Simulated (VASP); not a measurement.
# WSe2 in VASP: single point with r2SCAN

Aim: the single point of WSe2 with r2SCAN.

Program: VASP 6.6.1. These are calculated values, not measurements. Logs are shortened: lines on timing, memory, paths and dates and some standing lists are left out, and cuts for length are marked.

## Step 1: The cell of the first run

The cell holds a sheet with vacuum, 3 atoms: a = 3.240 Å, b = 3.240 Å, c = 19.361 Å, α = 90.00°, β = 90.00°, γ = 120.00°.

## Step 2: Single point, r2SCAN

POSCAR

```
WSe2
1.0
    3.2404358306      0.0000000000      0.0000000000
   -1.6202179153      2.8062997486      0.0000000000
    0.0000000000      0.0000000000     19.3612847342
Se W
2 1
Direct
    0.6666666667      0.3333333333      0.4131957207
    0.6666666667      0.3333333333      0.5868042793
    0.3333333333      0.6666666667      0.5000000000
```

INCAR.step1

```
ALGO = Normal
DIPOL = 0.5 0.5 0.500
EDIFF = 1E-5
ENCUT = 440
GGA = PE
GGA_COMPAT = F
IDIPOL = 3
ISMEAR = 0
LASPH = T
LCHARG = F
LDIPOL = T
LREAL = F
LWAVE = T
NBANDS = 20
NELM = 120
NELMDL = -8
PREC = Accurate
SIGMA = 0.03
```

INCAR.step2

```
ALGO = Normal
DIPOL = 0.5 0.5 0.500
EDIFF = 1E-6
ENCUT = 440
GGA_COMPAT = F
IDIPOL = 3
ISIF = 2
ISMEAR = 0
ISTART = 1
LASPH = T
LCHARG = F
LDIPOL = T
LMIXTAU = T
LREAL = F
LWAVE = F
METAGGA = R2SCAN
NBANDS = 20
NELM = 120
PREC = Accurate
SIGMA = 0.03
```

KPOINTS

```
k-points
0
Gamma
  12 12 1
```

Potentials or basis: VASP PAW PBE potentials, release 64 (Se, W_sv).

Command:

```sh
$ cat potpaw_PBE.64/Se/POTCAR potpaw_PBE.64/W_sv/POTCAR > POTCAR
$ cp INCAR.step1 INCAR
$ mpirun -np 1 vasp_std > vasp.out
$ cp INCAR.step2 INCAR
$ mpirun -np 1 vasp_std > vasp.out
```

OUTCAR:

```text
EDIFF = 1E-6
   ENCUT = 440
   ISIF = 2
   ISMEAR = 0
   ISTART = 1
   LASPH = T
   LREAL = F
   METAGGA = R2SCAN
   NELM = 120
   PREC = Accurate

 ion  position               nearest neighbor table
   1  0.667  0.333  0.413-   3 2.51   3 2.51   3 2.51
   2  0.667  0.333  0.587-   3 2.51   3 2.51   3 2.51
   3  0.333  0.667  0.500-   1 2.51   2 2.51   1 2.51   2 2.51   1 2.51   2 2.51

  LATTYP: Found a hexagonal cell.
 ALAT       =     3.2404358306
 C/A-ratio  =     5.9749014473

  Lattice vectors:

 A1 = (   3.2404358306,   0.0000000000,   0.0000000000)
 A2 = (  -1.6202179153,   2.8062997486,   0.0000000000)
 A3 = (   0.0000000000,   0.0000000000,  19.3612847342)

Analysis of symmetry for initial positions (statically):
=====================================================================
 Subroutine PRICEL returns:
 Original cell was already a primitive cell.

 Routine SETGRP: Setting up the symmetry group for a
 hexagonal supercell.

 Subroutine GETGRP returns: Found 12 space group operations
 (whereof 12 operations were pure point group operations)
 out of a pool of 24 trial point group operations.

The static configuration has the point symmetry D_3h.

Analysis of symmetry for dynamics (positions and initial velocities):
=====================================================================
 Subroutine PRICEL returns:
 Original cell was already a primitive cell.

 Routine SETGRP: Setting up the symmetry group for a
 hexagonal supercell.

 Subroutine GETGRP returns: Found 12 space group operations
 (whereof 12 operations were pure point group operations)
 out of a pool of 24 trial point group operations.

The dynamic configuration has the point symmetry D_3h.

 Subroutine INISYM returns: Found 12 space group operations
 (whereof 12 operations are pure point group operations),
 and found     1 'primitive' translations

----------------------------------------------------------------------------------------

                                     Primitive cell

  volume of cell :     176.0644

  direct lattice vectors                    reciprocal lattice vectors
     3.240435831  0.000000000  0.000000000     0.308600464  0.178170561  0.000000000
    -1.620217915  2.806299749  0.000000000     0.000000000  0.356341122  0.000000000
     0.000000000  0.000000000 19.361284734     0.000000000  0.000000000  0.051649465

  length of vectors
     3.240435831  3.240435831 19.361284734     0.356341122  0.356341122  0.051649465

  position of ions in fractional coordinates (direct lattice)
     0.666666667  0.333333333  0.413195721
     0.666666667  0.333333333  0.586804279
     0.333333333  0.666666667  0.500000000

  ion indices of the primitive-cell ions
   primitive index   ion index
                 1           1
                 2           2
                 3           3

----------------------------------------------------------------------------------------

 KPOINTS: k-points

Automatic generation of k-mesh.
 Grid dimensions read from file:
 generate k-points for:   12   12    1

 Generating k-lattice:

  Cartesian coordinates                     Fractional coordinates (reciprocal lattice)
     0.025716705  0.014847547  0.000000000     0.083333333  0.000000000  0.000000000
     0.000000000  0.029695093  0.000000000     0.000000000  0.083333333  0.000000000
     0.000000000  0.000000000  0.051649465     0.000000000  0.000000000  1.000000000

  Length of vectors
     0.029695093  0.029695093  0.051649465

  Shift w.r.t. Gamma in fractional coordinates (k-lattice)
     0.000000000  0.000000000  0.000000000

 Subroutine IBZKPT returns following result:
 ===========================================

 Found     19 irreducible k-points:

 Following reciprocal coordinates:
            Coordinates               Weight
  0.000000  0.000000  0.000000      1.000000
  0.083333 -0.000000  0.000000      6.000000
  0.166667  0.000000  0.000000      6.000000
  0.250000  0.000000  0.000000      6.000000
  0.333333  0.000000  0.000000      6.000000
  0.416667  0.000000  0.000000      6.000000
[... 11 lines left out ...]
  0.333333  0.250000  0.000000     12.000000
  0.333333  0.333333  0.000000      2.000000
   k-points           NKPTS =     19   k-points in BZ     NKDIM =     19   number of bands    NBANDS=     20
   number of dos      NEDOS =    301   number of ions     NIONS =      3
   total plane-waves  NPLWV =  80640
   dimension x,y,z NGX =    24 NGY =   24 NGZ =  140
   dimension x,y,z NGXF=    48 NGYF=   48 NGZF=  280
   ions per type =               2   1
   NGX,Y,Z   is equivalent  to a cutoff of  12.31, 12.31, 12.02 a.u.
   NGXF,Y,Z  is equivalent  to a cutoff of  24.63, 24.63, 24.04 a.u.
 SYSTEM =  unknown system
   PREC   = accura    normal or accurate (medium, high low for compatibility)
   ISTART =      1    job   : 0-new  1-cont  2-samecut
   ICHARG =      0    charge: 1-file 2-atom 10-const
   ISPIN  =      1    spin polarized calculation?
   LNONCOLLINEAR =      F non collinear calculations
   LSORBIT =      F    spin-orbit coupling
   LASPH  =      T    aspherical Exc in radial PAW
   ENCUT  =  440.0 eV  32.34 Ry    5.69 a.u.   5.54  5.54 33.11*2*pi/ulx,y,z
   NELM   =    120;   NELMIN=  2; NELMDL=  0     # of ELM steps
   EDIFF  = 0.1E-05   stopping-criterion for ELM
   LREAL  =      F    real-space projection
   EDIFFG = 0.1E-04   stopping-criterion for IOM
   NSW    =      0    number of steps for IOM
   IBRION =     -1    ionic relax: 0-MD 1-quasi-New 2-CG
   NFREE  =      0    steps in history (QN), initial steepest desc. (CG)
   ISIF   =      2    stress and relaxation
   ISYM   =      2    0-nonsym 1-usesym 2-fastsym
   POTIM  = 0.5000    time-step for ionic-motion
   TEBEG  =    0.0;   TEEND  =   0.0 temperature during run
   PSTRESS=    0.0 pullay stress
   NELECT =      26.0000    total number of electrons
   NUPDOWN=      -1.0000    fix difference up-down
   EMIN   =  10.00;   EMAX   =-10.00  energy-range for DOS
   EFERMI =   0.00;   METHOD = LEGACY
   ISMEAR =     0;   SIGMA  =   0.03  broadening in eV -4-tet -1-fermi 0-gaus
   EFERMI_NEDOS =   21; number of points for ismear=-14 and -15
   IALGO  =     38    algorithm
   IMIX   =      4    mixing-type and parameters
     AMIX     =   0.40;   BMIX     =  1.00
     AMIX_MAG =   1.60;   BMIX_MAG =  1.00
  volume/ion in A,a.u.               =      58.69       396.05
  Fermi-wavevector in a.u.,A,eV,Ry     =   0.865317  1.635213 10.187690  0.748774
  Thomas-Fermi vector in A             =   1.983543
   LORBIT       =      0    0 simple, 1 ext, 2 COOP (PROOUT), +10 PAW based schemes
   METAGGA = R2SCAN    functional components
   LHFCALC =     F    Hartree Fock is set to
   AEXX    =    0.0000 exact exchange contribution
   IVDW    =     0    specifies the selected vdW correction
   LEPSILON=     F    determine dielectric tensor
   LRPA    =     F    only Hartree local field effects (RPA)
 non-spin polarized calculation
 Gauss-broadening in eV      SIGMA  =   0.03
  energy-cutoff  :      440.00
  volume of cell :      176.06
 maximum number of plane-waves:      3737
 NGX is ok and might be reduce to    24

 dipolmoment           0.000000      0.000000      0.000000 electrons x Angstroem

 number of electron      26.0000005 magnetization

 dipolmoment           0.000000      0.000000     -0.000000 electrons x Angstroem

 Free energy of the ion-electron system (eV)
  ---------------------------------------------------
  ext. energy  EPLUGINS =         0.00000000
  ---------------------------------------------------
  free energy    TOTEN  =       -81.69688319 eV

  energy without entropy =      -81.69688319  energy(sigma->0) =      -81.69688319

 E-fermi :  -1.1900     XC(G=0):  -4.2583

 val. band max:       -1.4443429901   @ k =   0.3333   0.3333   0.0000
 cond. band min:       0.3659811329   @ k =   0.1667   0.1667   0.0000
 fundamental gap:      1.8103241230
 Fermi energy:        -1.1899647103

 k-point     1 :       0.0000    0.0000    0.0000
  band No.  band energies     occupation
      1     -77.3554      2.00000
      2     -40.9916      2.00000
      3     -40.8117      2.00000
      4     -40.8117      2.00000
      5     -17.0897      2.00000
      6     -15.7289      2.00000
[... 12 lines left out ...]
     19       3.9143      0.00000
     20       4.2392      0.00000

 k-point     2 :       0.0833   -0.0000    0.0000
  band No.  band energies     occupation
      1     -77.3544      2.00000
      2     -40.9877      2.00000
      3     -40.8318      2.00000
      4     -40.8164      2.00000
      5     -16.9727      2.00000
      6     -15.6697      2.00000
[... 12 lines left out ...]
     19       4.0564      0.00000
     20       4.5218      0.00000

 k-point     3 :       0.1667    0.0000    0.0000
  band No.  band energies     occupation
      1     -77.3517      2.00000
      2     -40.9769      2.00000
      3     -40.8864      2.00000
      4     -40.8291      2.00000
      5     -16.6369      2.00000
      6     -15.4999      2.00000
[... 12 lines left out ...]
     19       4.4643      0.00000
     20       4.9989      0.00000

 k-point     4 :       0.2500    0.0000    0.0000
  band No.  band energies     occupation
      1     -77.3479      2.00000
      2     -40.9622      2.00000
      3     -40.9601      2.00000
      4     -40.8465      2.00000
      5     -16.1296      2.00000
      6     -15.2459      2.00000
[... 12 lines left out ...]
     19       5.0986      0.00000
     20       5.5305      0.00000

 k-point     5 :       0.3333    0.0000    0.0000
  band No.  band energies     occupation
      1     -77.3442      2.00000
      2     -41.0329      2.00000
      3     -40.9475      2.00000
      4     -40.8637      2.00000
      5     -15.5415      2.00000
      6     -14.9595      2.00000
[... 12 lines left out ...]
     19       5.7284      0.00000
     20       5.8214      0.00000

 k-point     6 :       0.4167    0.0000    0.0000
  band No.  band energies     occupation
      1     -77.3415      2.00000
      2     -41.0856      2.00000
      3     -40.9367      2.00000
      4     -40.8763      2.00000
      5     -15.0303      2.00000
      6     -14.7223      2.00000
[... 12 lines left out ...]
     19       6.0738      0.00000
     20       6.1409      0.00000

 k-point     7 :       0.5000    0.0000    0.0000
  band No.  band energies     occupation
      1     -77.3405      2.00000
      2     -41.1048      2.00000
      3     -40.9327      2.00000
      4     -40.8810      2.00000
      5     -14.8176      2.00000
      6     -14.6281      2.00000
[... 12 lines left out ...]
     19       6.2315      0.00000
     20       6.3456      0.00000
[... 162 lines left out ...]
 k-point    15 :       0.3333    0.1667    0.0000
  band No.  band energies     occupation
      1     -77.3405      2.00000
      2     -41.0681      2.00000
      3     -40.9327      2.00000
      4     -40.9188      2.00000
      5     -14.8538      2.00000
      6     -14.6222      2.00000
[... 12 lines left out ...]
     19       6.7372      0.00000
     20       7.0337      0.00000

 k-point    16 :       0.4167    0.1667    0.0000
  band No.  band energies     occupation
      1     -77.3396      2.00000
      2     -41.0808      2.00000
      3     -40.9293      2.00000
      4     -40.9268      2.00000
      5     -14.6665      2.00000
      6     -14.5355      2.00000
[... 12 lines left out ...]
     19       7.1237      0.00000
     20       7.5272      0.00000

 k-point    17 :       0.2500    0.2500    0.0000
  band No.  band energies     occupation
      1     -77.3405      2.00000
      2     -41.0507      2.00000
      3     -40.9366      2.00000
      4     -40.9328      2.00000
      5     -14.8655      2.00000
      6     -14.6203      2.00000
[... 12 lines left out ...]
     19       6.5282      0.00000
     20       7.0513      0.00000

 k-point    18 :       0.3333    0.2500    0.0000
  band No.  band energies     occupation
      1     -77.3391      2.00000
      2     -41.0541      2.00000
      3     -40.9662      2.00000
      4     -40.9274      2.00000
      5     -14.5788      2.00000
      6     -14.4796      2.00000
[... 12 lines left out ...]
     19       6.2093      0.00000
     20       7.6586      0.00000

 k-point    19 :       0.3333    0.3333    0.0000
  band No.  band energies     occupation
      1     -77.3386      2.00000
      2     -41.0306      2.00000
      3     -41.0020      2.00000
      4     -40.9254      2.00000
      5     -14.4751      2.00000
      6     -14.4241      2.00000
[... 12 lines left out ...]
     19       5.5609      0.00000
     20       7.9124      0.00000

------------------------ aborting loop because EDIFF is reached ----------------------------------------

 vacuum level on the upper side and lower side of the slab       (xc-potential included)         0.013         0.013

  FORCE on cell =-STRESS in cart. coord.  units (eV):
  Direction    XX          YY          ZZ          XY          YZ          ZX
  --------------------------------------------------------------------------------------
  -------------------------------------------------------------------------------------
  Total        2.4448304      2.4448304      0.6063577      0.0000000      0.0000000      0.0000000
  in kB       22.2478301     22.2478301      5.5178236      0.0000000      0.0000000      0.0000000
  external PRESSURE =      16.6711612 kB  Pullay stress =       0.0000000 kB

 VOLUME and BASIS-vectors are now :
 -----------------------------------------------------------------------------
  energy-cutoff  :      440.00
  volume of cell :      176.06
      direct lattice vectors                 reciprocal lattice vectors
     3.240435831  0.000000000  0.000000000     0.308600464  0.178170561  0.000000000
    -1.620217915  2.806299749  0.000000000     0.000000000  0.356341122  0.000000000
     0.000000000  0.000000000 19.361284734     0.000000000  0.000000000  0.051649465

 POSITION                                       TOTAL-FORCE (eV/Angst)
 -----------------------------------------------------------------------------------
      1.62022      0.93543      8.00000        -0.000000      0.000000     -0.186425
      1.62022      0.93543     11.36128        -0.000000      0.000000      0.186425
     -0.00000      1.87087      9.68064         0.000000     -0.000000      0.000000
 -----------------------------------------------------------------------------------
    total drift:                                0.000000     -0.000000     -0.000000

  FREE ENERGIE OF THE ION-ELECTRON SYSTEM (eV)
  ---------------------------------------------------
  free  energy   TOTEN  =       -81.6968831921 eV

  energy  without entropy=      -81.6968831921  energy(sigma->0) =      -81.69688319

 vacuum level on the upper side and lower side of the slab         3.820         3.820
```

It took 6.6 min on 1 thread of Intel Xeon (Emerald Rapids), shared host; peak memory 0.32 GiB.

What came out:

- Free energy: -81.6969 eV
- Largest force: 0.186 eV/Å
- Band gap on the k mesh: 1.81 eV (least direct gap 1.94 eV)

Forces on the atoms (eV/Å):
```
Se   0.000  0.000 -0.186
Se   0.000  0.000  0.186
W    0.000  0.000  0.000
```

Levels at points of the mesh, in eV from the valence-band top:
```tsv
k point	band 9	band 10	band 11	band 12	band 13	band 14	band 15	band 16	band 17	band 18
(0.00, 0.00, 0.00)	-2.43	-2.43	-1.20	-1.20	-0.51	3.30	3.30	3.44	3.44	4.94
(0.50, 0.00, 0.00)	-4.49	-3.16	-2.43	-1.11	-0.90	2.80	3.09	4.13	4.78	5.00
```

Caveat: the PAW data sets were made with another functional, which shifts forces and pressure a little; spin-orbit coupling is left out, which moves the levels of the heavy elements.
